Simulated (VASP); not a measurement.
# Ni (Im-3m) in VASP: further runs

The runs below take Ni through relaxation of cell and atoms, with PBE.

All numbers are computed with VASP 6.6.1; they aren't measurements. Logs are shortened: lines on timing, memory, paths and dates and some standing lists are left out, and cuts for length are marked.

## (1) The cell of the first run

It takes space group Im-3m (No. 229, cubic). Conventional cell: a = 2.606 Å, b = 2.606 Å, c = 2.606 Å, α = 90.00°, β = 90.00°, γ = 90.00°. Within 3.0 Å of Ni (site symmetry m-3m) lie 14 Ni at 2.26 to 2.61 Å.

This isn't the form of Ni at room conditions, which is fcc.

## (2) Relaxation of cell and atoms, PBE, collinear spin, ferromagnetic start, target pressure 69 GPa, at which the enthalpy is minimised

INCAR reads:

```
ALGO = Normal
EDIFF = 1E-6
EDIFFG = -0.005
ENCUT = 600
GGA = PE
IBRION = 2
ISIF = 3
ISMEAR = -1
ISPIN = 2
LASPH = True
LCHARG = False
LMAXMIX = 4
LORBIT = 11
LREAL = False
LWAVE = False
MAGMOM = 1
NELM = 150
NSW = 60
PREC = Accurate
PSTRESS = 690.0
SIGMA = 0.08
```

KPOINTS reads:

```
k-points
0
Gamma
  21 21 21
```

POSCAR reads:

```
Ni
1.0
   -1.3027913788      1.3027913788      1.3027913788
    1.3027913788     -1.3027913788      1.3027913788
    1.3027913788      1.3027913788     -1.3027913788
Ni
1
Direct
    0.0000000000      0.0000000000      0.0000000000
```

Potentials or basis: VASP PAW PBE potentials, release 64 (Ni).

The run is started by

```console
> cat potpaw_PBE.64/Ni/POTCAR > POTCAR
> mpirun -np 1 vasp_std > vasp.out
```

OUTCAR:

```text
EDIFF = 1E-6
   EDIFFG = -0.005
   ENCUT = 600
   GGA = PE
   IBRION = 2
   ISIF = 3
   ISMEAR = -1
   ISPIN = 2
   LASPH = True
   LORBIT = 11
   LREAL = False
   NELM = 150
   NSW = 60
   PREC = Accurate
   PSTRESS = 690.0

 ion  position               nearest neighbor table
   1  0.000  0.000  0.000-

  LATTYP: Found a body centered cubic cell.
 ALAT       =     2.6055827576

  Lattice vectors:

 A1 = (  -1.3027913788,   1.3027913788,   1.3027913788)
 A2 = (   1.3027913788,  -1.3027913788,   1.3027913788)
 A3 = (   1.3027913788,   1.3027913788,  -1.3027913788)

Analysis of symmetry for initial positions (statically):
=====================================================================
 Subroutine PRICEL returns:
 Original cell was already a primitive cell.

 Routine SETGRP: Setting up the symmetry group for a
 body centered cubic supercell.

 Subroutine GETGRP returns: Found 48 space group operations
 (whereof 48 operations were pure point group operations)
 out of a pool of 48 trial point group operations.

The static configuration has the point symmetry O_h .

Analysis of symmetry for dynamics (positions and initial velocities):
=====================================================================
 Subroutine PRICEL returns:
 Original cell was already a primitive cell.

 Routine SETGRP: Setting up the symmetry group for a
 body centered cubic supercell.

 Subroutine GETGRP returns: Found 48 space group operations
 (whereof 48 operations were pure point group operations)
 out of a pool of 48 trial point group operations.

The dynamic configuration has the point symmetry O_h .

Analysis of structural, dynamic, and magnetic symmetry:
=====================================================================
 Subroutine PRICEL returns:
 Original cell was already a primitive cell.

 Routine SETGRP: Setting up the symmetry group for a
 body centered cubic supercell.

 Subroutine GETGRP returns: Found 48 space group operations
 (whereof 48 operations were pure point group operations)
 out of a pool of 48 trial point group operations.

The overall configuration has the point symmetry O_h .

 Subroutine INISYM returns: Found 48 space group operations
 (whereof 48 operations are pure point group operations),
 and found     1 'primitive' translations

----------------------------------------------------------------------------------------

                                     Primitive cell

  volume of cell :       8.8447

[... 102 lines left out ...]
   EFERMI_NEDOS =   21; number of points for ismear=-14 and -15
   IALGO  =     38    algorithm
   IMIX   =      4    mixing-type and parameters
     AMIX     =   0.40;   BMIX     =  1.00
     AMIX_MAG =   1.60;   BMIX_MAG =  1.00
  volume/ion in A,a.u.               =       8.84        59.69
  Fermi-wavevector in a.u.,A,eV,Ry     =   1.705480  3.222890 39.574748  2.908662
  Thomas-Fermi vector in A             =   2.784692
   LORBIT       =     11    0 simple, 1 ext, 2 COOP (PROOUT), +10 PAW based schemes
   GGA     = PE    functional components
   LHFCALC =     F    Hartree Fock is set to
   AEXX    =    0.0000 exact exchange contribution
   IVDW    =     0    specifies the selected vdW correction
   LEPSILON=     F    determine dielectric tensor
   LRPA    =     F    only Hartree local field effects (RPA)
 conjugate gradient relaxation of ions
 spin polarized calculation
  energy-cutoff  :      600.00
  volume of cell :        8.84
 maximum number of plane-waves:       321
 NGX is ok and might be reduce to    18

--------------------------------------- Ionic step        1  -------------------------------------------

 number of electron      10.0000010 magnetization       0.0098823

 Free energy of the ion-electron system (eV)
  ---------------------------------------------------
  ext. energy  EPLUGINS =         0.00000000
  ---------------------------------------------------
  free energy    TOTEN  =        -5.02558606 eV

  energy without entropy =       -4.99360542  energy(sigma->0) =       -5.00959574

------------------------ aborting loop because EDIFF is reached ----------------------------------------

  FORCE on cell =-STRESS in cart. coord.  units (eV):
  Direction    XX          YY          ZZ          XY          YZ          ZX
  --------------------------------------------------------------------------------------
  -------------------------------------------------------------------------------------
  Total        3.7497212      3.7497212      3.7497212     -0.0000000      0.0000000     -0.0000000
  in kB      679.2426325    679.2426325    679.2426325     -0.0000000      0.0000000     -0.0000000
  external PRESSURE =     -10.7573675 kB  Pullay stress =     690.0000000 kB
[... 61 lines left out ...]
--------------------------------------- Ionic step        3  -------------------------------------------

 number of electron      10.0000011 magnetization       0.0001269

 Free energy of the ion-electron system (eV)
  ---------------------------------------------------
  ext. energy  EPLUGINS =         0.00000000
  ---------------------------------------------------
  free energy    TOTEN  =        -5.01635453 eV

  energy without entropy =       -4.98449291  energy(sigma->0) =       -5.00042372

 E-fermi :  12.5207     XC(G=0): -14.5362

 val. band max:       12.5172474518   @ k =  -0.4286  -0.4286   0.1905
 cond. band min:      12.5208766536   @ k =  -0.3810   0.4286   0.2381
 fundamental gap:      0.0036292018
 Fermi energy:        12.5206726019

 spin component 1

 k-point     1 :       0.0000    0.0000    0.0000
  band No.  band energies     occupation
      1       2.1292      1.00000
      2       9.9566      1.00000
      3       9.9566      1.00000
      4       9.9566      1.00000
      5      11.7377      0.99994
      6      11.7377      0.99994
      7      41.1467      0.00000
      8      41.1467      0.00000
      9      41.1467      0.00000
     10      47.6895      0.00000
[... 287 lines left out ...]
 k-point    24 :       0.1905    0.0952   -0.0000
  band No.  band energies     occupation
      1       4.8991      1.00000
      2       9.3413      1.00000
      3       9.5665      1.00000
      4      11.3571      1.00000
      5      11.5189      1.00000
      6      11.9040      0.99955
      7      31.4883      0.00000
      8      34.8740      0.00000
      9      39.4364      0.00000
     10      41.6808      0.00000

 [... further k-points ...]

 spin component 2

 k-point     1 :       0.0000    0.0000    0.0000
  band No.  band energies     occupation
      1       2.1292      1.00000
      2       9.9567      1.00000
      3       9.9567      1.00000
      4       9.9567      1.00000
      5      11.7378      0.99994
      6      11.7378      0.99994
      7      41.1467      0.00000
      8      41.1467      0.00000
      9      41.1467      0.00000
     10      47.6895      0.00000
[... 331 lines left out ...]
  energy  without entropy=       -4.9844929102  energy(sigma->0) =       -5.00042372

  enthalpy is  TOTEN    =        -1.2165630374 eV   P V=        3.7997914963

 reached required accuracy - stopping structural energy minimisation

 total charge

# of ion       s       p       d       tot
------------------------------------------
    1        0.592   0.706   8.475   9.773

 magnetization (x)

# of ion       s       p       d       tot
------------------------------------------
    1       -0.000  -0.000   0.000   0.000
```

Wall time 3.6 min (1 thread of Intel Xeon 8259CL, shared host); peak memory 0.18 GiB.

What came out:

- Free energy: -5.0164 eV
- Relaxed volume: 8.82 Å³/atom
- Relaxed cell: a = 2.255 Å, b = 2.255 Å, c = 2.255 Å, α = 109.47°, β = 109.47°, γ = 109.47°
- Space group after relaxing (to 0.1 Å): Im-3m (No. 229)
- Energy change on relaxing (the run minimises the enthalpy): +9.2 meV/atom
- Ionic steps: 3
- Pressure after relaxing: 69.0 GPa
- Band gap on the k mesh: zero (filled and empty bands overlap)
- Net moment: 0.00 μB per cell
- Valence electrons inside the program's atomic spheres: Ni 9.77

Step by step:
| step | energy change (eV) | largest force (eV/Å) | pressure (GPa) | volume (Å³) |
| --- | --- | --- | --- | --- |
| 1 | 0.0000 | 0.0000 | 67.92 | 8.84 |
| 2 | 0.0331 | 0.0000 | 72.11 | 8.77 |
| 3 | 0.0092 | 0.0000 | 69.03 | 8.82 |

Final structure:
```
Ni
1.0
    -1.30173    1.30173    1.30173
     1.30173   -1.30173    1.30173
     1.30173    1.30173   -1.30173
Ni
1
Direct
  0.00000 0.00000 0.00000
```

Caveat: the cell is relaxed towards a set pressure, so the run minimises the enthalpy, not the energy; the moments typed at the start vanished in this run.

## (3) Relaxation of cell and atoms, PBE, collinear spin, ferromagnetic start, target pressure 69 GPa, at which the enthalpy is minimised

INCAR reads:

```
PREC     = Accurate       # precision mode
ENCUT    = 600            # plane-wave cutoff, eV
EDIFF    = 1E-7           # SCF threshold, eV
ISMEAR   = -1             # smearing method
SIGMA    = 0.08           # smearing width, eV
LREAL    = F              # projectors in reciprocal space
LASPH    = T              # aspherical terms in the spheres
NELM     = 150            # most SCF steps
ALGO     = Normal         # electronic algorithm
ISIF     = 3              # what is computed and relaxed
LWAVE    = F              # write WAVECAR
LCHARG   = F              # write CHGCAR
ISPIN    = 2              # spin polarisation
MAGMOM   = 1              # initial moments
LORBIT   = 11             # projections on sites
LMAXMIX  = 4              # l up to which the mixer works
GGA      = PE             # functional
IBRION   = 2              # ionic algorithm
NSW      = 32             # ionic steps
EDIFFG   = -0.005         # ionic threshold
PSTRESS  = 690.0
```

KPOINTS reads:

```
Automatic mesh
0
Gamma
  21 21 21
```

POSCAR reads:

```
Ni
1.0
   -1.3025622793      1.3025622793      1.3025622793
    1.3025622793     -1.3025622793      1.3025622793
    1.3025622793      1.3025622793     -1.3025622793
Ni
1
Direct
    0.0000000000      0.0000000000      0.0000000000
```

Potentials or basis: VASP PAW PBE potentials, release 64 (Ni).

The run is started by

```console
> cat potpaw_PBE.64/Ni/POTCAR > POTCAR
> mpirun -np 1 vasp_std > vasp.out
```

Run time: 3.8 min. Hardware: 1 thread of Intel Xeon 8259CL, shared host; peak memory 0.18 GiB.

Results (log left out):

```yaml
Free_energy: -5.0164 eV
Relaxed_volume: 8.82 Å³/atom
Relaxed_cell: a = 2.255 Å, b = 2.255 Å, c = 2.255 Å, α = 109.47°, β = 109.47°, γ = 109.47°
Space_group_after_relaxing_to_0.1_Å: Im-3m (No. 229)
Energy_change_on_relaxing_the_run_minimises_the_enthalpy: +7.2 meV/atom
Ionic_steps: 3
Pressure_after_relaxing: 69.0 GPa
Band_gap_on_the_k_mesh: zero (filled and empty bands overlap)
Net_moment: 0.00 μB per cell
Valence_electrons_inside_the_program's_atomic_spheres: Ni 9.77
```

The path:
| step | energy change (eV) | largest force (eV/Å) | pressure (GPa) | volume (Å³) |
| --- | --- | --- | --- | --- |
| 1 | 0.0000 | 0.0000 | 68.09 | 8.84 |
| 2 | 0.0279 | 0.0000 | 71.69 | 8.78 |
| 3 | 0.0072 | 0.0000 | 69.03 | 8.82 |

Final structure:
```xyz
1
Lattice="-1.3017 1.3017 1.3017 1.3017 -1.3017 1.3017 1.3017 1.3017 -1.3017" Properties=species:S:1:pos:R:3 pbc="T T T"
Ni    0.0000    0.0000    0.0000
```

Levels at points of the mesh, in eV from the Fermi level:
Spin up:
```tsv
k point	band 1	band 2	band 3	band 4	band 5	band 6	band 7	band 8	band 9	band 10
(0.00, 0.00, 0.00)	-10.39	-2.56	-2.56	-2.56	-0.78	-0.78	28.63	28.63	28.63	35.17
```
Spin down:
```csv
k point,band 3,band 4,band 5,band 6,band 7,band 8
"(0.00, 0.00, 0.00)",-2.56,-2.56,-0.78,-0.78,28.63,28.63
```

Caveat: the cell is relaxed towards a set pressure, so the run minimises the enthalpy, not the energy; the moments typed at the start vanished in this run.
